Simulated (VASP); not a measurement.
# Ni (P6/mmm) in VASP: further runs

The runs below take Ni through single point, relaxation of cell and atoms, with revPBE.

Program: VASP 6.6.1. These are calculated values, not measurements. Logs are shortened: lines on timing, memory, paths and dates and some standing lists are left out, and cuts for length are marked.

**1. The cell of the first run**

Symmetry: P6/mmm, No. 191, hexagonal system. Conventional cell: a = 4.021 Å, b = 4.021 Å, c = 2.420 Å, α = 90.00°, β = 90.00°, γ = 120.00°. Within 3.2 Å of Ni (site symmetry 6/mmm) lie 14 Ni at 2.42 to 2.62 Å. Ni (site symmetry -6m2) has 11 Ni at 2.32 to 2.62 Å within 3.1 Å.

**2. Single point, revPBE**

Contents of INCAR:

```
  PREC = Accurate
  ENCUT = 520
  EDIFF = 1E-7
  ISMEAR = -1
  SIGMA = 0.1
  LREAL = False
  LASPH = True
  NELM = 100
  ALGO = Normal
  ISIF = 2
  LWAVE = False
  LCHARG = False
  GGA = RE
  NBANDS = 22
```

Contents of KPOINTS:

```
regular mesh
0
Gamma
  9 9 13
```

Contents of POSCAR:

```
Ni
1.0
    4.0211115337      0.0000000000      0.0000000000
   -2.0105557668      3.4823847396      0.0000000000
    0.0000000000      0.0000000000      2.4201954129
Ni
3
Direct
    0.0000000000      1.0000000000      0.0000000000
    0.3333333333      0.6666666667      0.5000000000
    0.6666666667      0.3333333333      0.5000000000
```

Potentials or basis: VASP PAW PBE potentials, release 64 (Ni).

On the command line:

```console
> cat potpaw_PBE.64/Ni/POTCAR > POTCAR
> mpirun -np 1 vasp_std > vasp.out
```

OUTCAR:

```text
PREC = Accurate
   ENCUT = 520
   EDIFF = 1E-7
   ISMEAR = -1
   LREAL = False
   LASPH = True
   NELM = 100
   ISIF = 2
   GGA = RE

 ion  position               nearest neighbor table
   1  0.000  0.000  0.000-   2 2.62   3 2.62   2 2.62   3 2.62   2 2.62   2 2.62   3 2.62   3 2.62
                             3 2.62   3 2.62   2 2.62   2 2.62
   2  0.333  0.667  0.500-   3 2.32   3 2.32   3 2.32   1 2.62   1 2.62   1 2.62   1 2.62   1 2.62
                             1 2.62
   3  0.667  0.333  0.500-   2 2.32   2 2.32   2 2.32   1 2.62   1 2.62   1 2.62   1 2.62   1 2.62
                             1 2.62

  LATTYP: Found a hexagonal cell.
 ALAT       =     4.0211115337
 C/A-ratio  =     0.6018722417

  Lattice vectors:

 A1 = (   4.0211115337,   0.0000000000,   0.0000000000)
 A2 = (  -2.0105557668,   3.4823847396,   0.0000000000)
 A3 = (   0.0000000000,   0.0000000000,   2.4201954129)

Analysis of symmetry for initial positions (statically):
=====================================================================
 Subroutine PRICEL returns:
 Original cell was already a primitive cell.

 Routine SETGRP: Setting up the symmetry group for a
 hexagonal supercell.

 Subroutine GETGRP returns: Found 24 space group operations
 (whereof 24 operations were pure point group operations)
 out of a pool of 24 trial point group operations.

The static configuration has the point symmetry D_6h.

Analysis of symmetry for dynamics (positions and initial velocities):
=====================================================================
 Subroutine PRICEL returns:
 Original cell was already a primitive cell.

 Routine SETGRP: Setting up the symmetry group for a
 hexagonal supercell.

 Subroutine GETGRP returns: Found 24 space group operations
 (whereof 24 operations were pure point group operations)
 out of a pool of 24 trial point group operations.

The dynamic configuration has the point symmetry D_6h.

 Subroutine INISYM returns: Found 24 space group operations
 (whereof 24 operations are pure point group operations),
 and found     1 'primitive' translations

----------------------------------------------------------------------------------------

                                     Primitive cell

  volume of cell :      33.8901

  direct lattice vectors                    reciprocal lattice vectors
     4.021111534  0.000000000  0.000000000     0.248687457  0.143579770  0.000000000
    -2.010555767  3.482384740  0.000000000     0.000000000  0.287159540  0.000000000
     0.000000000  0.000000000  2.420195413     0.000000000  0.000000000  0.413189776

  length of vectors
     4.021111534  4.021111534  2.420195413     0.287159540  0.287159540  0.413189776

  position of ions in fractional coordinates (direct lattice)
     0.000000000  0.000000000  0.000000000
     0.333333333  0.666666667  0.500000000
     0.666666667  0.333333333  0.500000000

  ion indices of the primitive-cell ions
   primitive index   ion index
                 1           1
                 2           2
                 3           3

----------------------------------------------------------------------------------------

 KPOINTS: regular mesh

Automatic generation of k-mesh.
 Grid dimensions read from file:
 generate k-points for:    9    9   13

 Generating k-lattice:

  Cartesian coordinates                     Fractional coordinates (reciprocal lattice)
     0.027631940  0.015953308  0.000000000     0.111111111 -0.000000000  0.000000000
     0.000000000  0.031906616  0.000000000     0.000000000  0.111111111  0.000000000
     0.000000000  0.000000000  0.031783829     0.000000000  0.000000000  0.076923077

  Length of vectors
     0.031906616  0.031906616  0.031783829

  Shift w.r.t. Gamma in fractional coordinates (k-lattice)
     0.000000000  0.000000000  0.000000000

 Subroutine IBZKPT returns following result:
 ===========================================

 Found     84 irreducible k-points:

 Following reciprocal coordinates:
            Coordinates               Weight
  0.000000  0.000000  0.000000      1.000000
  0.111111 -0.000000  0.000000      6.000000
  0.222222 -0.000000  0.000000      6.000000
  0.333333 -0.000000  0.000000      6.000000
  0.444444 -0.000000  0.000000      6.000000
  0.111111  0.111111  0.000000      6.000000
[... 16 lines left out ...]
  0.333333  0.222222  0.076923     24.000000
  0.333333  0.333333  0.076923      4.000000
 [... further k-points ...]
   k-points           NKPTS =     84   k-points in BZ     NKDIM =     84   number of bands    NBANDS=     22
   number of dos      NEDOS =    301   number of ions     NIONS =      3
   total plane-waves  NPLWV =  16200
   dimension x,y,z NGX =    30 NGY =   30 NGZ =   18
   dimension x,y,z NGXF=    60 NGYF=   60 NGZF=   36
   ions per type =               3
   NGX,Y,Z   is equivalent  to a cutoff of  12.40, 12.40, 12.36 a.u.
   NGXF,Y,Z  is equivalent  to a cutoff of  24.81, 24.81, 24.73 a.u.
 SYSTEM =  unknown system
   PREC   = accura    normal or accurate (medium, high low for compatibility)
   ISTART =      0    job   : 0-new  1-cont  2-samecut
   ICHARG =      2    charge: 1-file 2-atom 10-const
   ISPIN  =      1    spin polarized calculation?
   LNONCOLLINEAR =      F non collinear calculations
   LSORBIT =      F    spin-orbit coupling
   LASPH  =      T    aspherical Exc in radial PAW
   ENCUT  =  520.0 eV  38.22 Ry    6.18 a.u.   7.48  7.48  4.50*2*pi/ulx,y,z
   NELM   =    100;   NELMIN=  2; NELMDL= -5     # of ELM steps
   EDIFF  = 0.1E-06   stopping-criterion for ELM
   LREAL  =      F    real-space projection
   EDIFFG = 0.1E-05   stopping-criterion for IOM
   NSW    =      0    number of steps for IOM
   IBRION =     -1    ionic relax: 0-MD 1-quasi-New 2-CG
   NFREE  =      0    steps in history (QN), initial steepest desc. (CG)
   ISIF   =      2    stress and relaxation
   ISYM   =      2    0-nonsym 1-usesym 2-fastsym
   POTIM  = 0.5000    time-step for ionic-motion
   TEBEG  =    0.0;   TEEND  =   0.0 temperature during run
   PSTRESS=    0.0 pullay stress
   NELECT =      30.0000    total number of electrons
   NUPDOWN=      -1.0000    fix difference up-down
   EMIN   =  10.00;   EMAX   =-10.00  energy-range for DOS
   EFERMI =   0.00;   METHOD = LEGACY
   ISMEAR =    -1;   SIGMA  =   0.10  broadening in eV -4-tet -1-fermi 0-gaus
   EFERMI_NEDOS =   21; number of points for ismear=-14 and -15
   IALGO  =     38    algorithm
   IMIX   =      4    mixing-type and parameters
     AMIX     =   0.40;   BMIX     =  1.00
     AMIX_MAG =   1.60;   BMIX_MAG =  1.00
  volume/ion in A,a.u.               =      11.30        76.23
  Fermi-wavevector in a.u.,A,eV,Ry     =   1.571897  2.970455 33.618103  2.470861
  Thomas-Fermi vector in A             =   2.673412
   LORBIT       =      0    0 simple, 1 ext, 2 COOP (PROOUT), +10 PAW based schemes
   GGA     = RE    functional components
   LHFCALC =     F    Hartree Fock is set to
   AEXX    =    0.0000 exact exchange contribution
   IVDW    =     0    specifies the selected vdW correction
   LEPSILON=     F    determine dielectric tensor
   LRPA    =     F    only Hartree local field effects (RPA)
 non-spin polarized calculation
  energy-cutoff  :      520.00
  volume of cell :       33.89
 maximum number of plane-waves:       933
 NGX is ok and might be reduce to    30
   NGX = 15   NGY = 15   NGZ =  9

 number of electron      29.9999982 magnetization

 Free energy of the ion-electron system (eV)
  ---------------------------------------------------
  ext. energy  EPLUGINS =         0.00000000
  ---------------------------------------------------
  free energy    TOTEN  =       -14.84296376 eV

  energy without entropy =      -14.57533184  energy(sigma->0) =      -14.70914780

 E-fermi :   8.8089     XC(G=0): -12.9329

 val. band max:        8.8077465101   @ k =   0.3333   0.3333   0.3846
 cond. band min:       8.8097133950   @ k =   0.3333   0.2222   0.3846
 fundamental gap:      0.0019668849
 Fermi energy:         8.8089441377

 k-point     1 :       0.0000    0.0000    0.0000
  band No.  band energies     occupation
      1       0.2099      2.00000
      2       5.1564      2.00000
      3       6.2187      2.00000
      4       6.2187      2.00000
      5       6.2417      2.00000
      6       6.2417      2.00000
[... 14 lines left out ...]
     21      17.1096      0.00000
     22      17.2369      0.00000

 k-point     2 :       0.1111   -0.0000    0.0000
  band No.  band energies     occupation
      1       0.3740      2.00000
      2       5.1580      2.00000
      3       5.8467      2.00000
      4       6.0534      2.00000
      5       6.1643      2.00000
      6       6.5228      2.00000
[... 14 lines left out ...]
     21      17.8993      0.00000
     22      18.6022      0.00000

 k-point     3 :       0.2222   -0.0000    0.0000
  band No.  band energies     occupation
      1       0.8574      2.00000
      2       5.0445      2.00000
      3       5.4605      2.00000
      4       5.8794      2.00000
      5       6.0089      2.00000
      6       6.5375      2.00000
[... 14 lines left out ...]
     21      19.3685      0.00000
     22      21.3733      0.00000

 k-point     4 :       0.3333   -0.0000    0.0000
  band No.  band energies     occupation
      1       1.6306      2.00000
      2       4.6572      2.00000
      3       4.9273      2.00000
      4       5.8527      2.00000
      5       6.0641      2.00000
      6       6.4264      2.00000
[... 14 lines left out ...]
     21      21.3226      0.00000
     22      24.3905      0.00000

 k-point     5 :       0.4444   -0.0000    0.0000
  band No.  band energies     occupation
      1       2.6309      2.00000
      2       3.7375      2.00000
      3       4.6456      2.00000
      4       6.0325      2.00000
      5       6.1523      2.00000
      6       6.2448      2.00000
[... 417 lines left out ...]
 k-point    22 :       0.2222    0.2222    0.0769
  band No.  band energies     occupation
      1       2.2077      2.00000
      2       4.5709      2.00000
      3       4.8142      2.00000
      4       5.9491      2.00000
      5       6.3041      2.00000
      6       6.5549      2.00000
[... 14 lines left out ...]
     21      24.9788      0.00000
     22      25.1253      0.00000

 k-point    23 :       0.3333    0.2222    0.0769
  band No.  band energies     occupation
      1       3.1113      2.00000
      2       4.0119      2.00000
      3       4.4836      2.00000
      4       6.1464      2.00000
      5       6.2710      2.00000
      6       6.4296      2.00000
[... 14 lines left out ...]
     21      22.7351      0.00000
     22      26.9292      0.00000

 k-point    24 :       0.3333    0.3333    0.0769
  band No.  band energies     occupation
      1       3.7404      2.00000
      2       3.9782      2.00000
      3       3.9782      2.00000
      4       6.2549      2.00000
      5       6.2549      2.00000
      6       6.4480      2.00000
[... 14 lines left out ...]
     21      20.1321      0.00000
     22      28.3272      0.00000

 [... further k-points ...]

------------------------ aborting loop because EDIFF is reached ----------------------------------------

  FORCE on cell =-STRESS in cart. coord.  units (eV):
  Direction    XX          YY          ZZ          XY          YZ          ZX
  --------------------------------------------------------------------------------------
  -------------------------------------------------------------------------------------
  Total        0.0407252      0.0407252      0.0074243      0.0000000      0.0000000      0.0000000
  in kB        1.9253096      1.9253096      0.3509872      0.0000000      0.0000000      0.0000000
  external PRESSURE =       1.4005355 kB  Pullay stress =       0.0000000 kB

 VOLUME and BASIS-vectors are now :
 -----------------------------------------------------------------------------
  energy-cutoff  :      520.00
  volume of cell :       33.89
      direct lattice vectors                 reciprocal lattice vectors
     4.021111534  0.000000000  0.000000000     0.248687457  0.143579770  0.000000000
    -2.010555767  3.482384740  0.000000000     0.000000000  0.287159540  0.000000000
     0.000000000  0.000000000  2.420195413     0.000000000  0.000000000  0.413189776

 POSITION                                       TOTAL-FORCE (eV/Angst)
 -----------------------------------------------------------------------------------
      0.00000      0.00000      0.00000         0.000000      0.000000      0.000000
     -0.00000      2.32159      1.21010         0.000000      0.000000      0.000000
      2.01056      1.16079      1.21010        -0.000000      0.000000      0.000000
 -----------------------------------------------------------------------------------
    total drift:                               -0.000000      0.000000      0.000000

  FREE ENERGIE OF THE ION-ELECTRON SYSTEM (eV)
  ---------------------------------------------------
  free  energy   TOTEN  =       -14.8429637644 eV

  energy  without entropy=      -14.5753318443  energy(sigma->0) =      -14.70914780
```

It took 70 s on 1 thread of AMD EPYC 7R13 (Zen 3), shared host; peak memory 0.14 GiB.

Results:

```yaml
Free_energy: -14.8430 eV
Pressure: 0.1 GPa
Band_gap_on_the_k_mesh: zero (band 15 reaches 9.17 eV, above the bottom of band 16 at 8.63 eV)
```

Caveat: the PAW data sets were made with another functional, which shifts forces and pressure a little; the run has no spin polarisation.

**3. Relaxation of cell and atoms, revPBE**

This run uses another cell than the first one, of 10.94 Å³/atom, 0.968 times its volume.

Contents of INCAR:

```
PREC = Accurate ; ENCUT = 600
EDIFF = 1E-6 ; ISMEAR = -1
SIGMA = 0.1 ; LREAL = False
LASPH = True ; NELM = 100
ALGO = Normal ; ISIF = 3
LWAVE = False ; LCHARG = False
GGA = RE ; IBRION = 2
NSW = 80 ; EDIFFG = -0.01
```

Contents of KPOINTS:

```
Automatic mesh
0
Gamma
  9 9 13
```

Contents of POSCAR:

```
Ni
1.0
    3.9540713024      0.0000000000      0.0000000000
   -1.9770356512      3.4243261962      0.0000000000
    0.0000000000      0.0000000000      2.4238457083
Ni
3
Direct
    0.0000000000      0.0000000000      0.0000000000
    0.3333333333      0.6666666667      0.5000000000
    0.6666666667      0.3333333333      0.5000000000
```

Potentials or basis: VASP PAW PBE potentials, release 64 (Ni).

On the command line:

```console
> cat potpaw_PBE.64/Ni/POTCAR > POTCAR
> mpirun -np 1 vasp_std > vasp.out
```

Run time: 5.6 min. Hardware: 1 thread of AMD EPYC 7R13 (Zen 3), shared host; peak memory 0.16 GiB.

The run converged. Its results:

* Free energy: -14.8411 eV
* Relaxed volume: 11.30 Å³/atom
* Relaxed cell: a = 4.023 Å, b = 4.023 Å, c = 2.419 Å, α = 90.00°, β = 90.00°, γ = 120.00°
* Space group after relaxing (to 0.05 Å): P6/mmm (No. 191)
* Energy gained by relaxing: 9.5 meV/atom
* Ionic steps: 8
* Pressure after relaxing: 0.0 GPa
* Band gap on the k mesh: zero (band 15 reaches 9.16 eV, above the bottom of band 16 at 8.62 eV)

Step by step:
```
step  energy change (eV)  largest force (eV/Å)  pressure (GPa)  volume (Å³)
   1              0.0000                0.0000            6.28        32.82
   2             -0.0136                0.0000           -4.71        34.89
   3             -0.0274                0.0000           -0.37        34.00
   4             -0.0274                0.0000           -0.57        34.03
   5             -0.0286                0.0000           -0.15        33.93
   6             -0.0286                0.0000           -0.21        33.93
   7             -0.0286                0.0000            0.14        33.87
   8             -0.0286                0.0000            0.03        33.90
```

Final structure:
```
CELL_PARAMETERS angstrom
4.02250 0.00000 0.00000
-2.01125 3.48359 0.00000
0.00000 0.00000 2.41950
ATOMIC_POSITIONS crystal
Ni 0.00000 0.00000 0.00000
Ni 0.33333 0.66667 0.50000
Ni 0.66667 0.33333 0.50000
```

Levels at points of the mesh, in eV from the Fermi level:
```csv
k point,band 14,band 15,band 16,band 17,band 18,band 19
"(0.00, 0.00, 0.00)",-0.93,0.06,0.06,6.15,6.15,6.16
```

Caveat: the PAW data sets were made with another functional, which shifts forces and pressure a little; the run has no spin polarisation. Spin polarisation is off, so any magnetic state and its effect on volume and gap are missing.
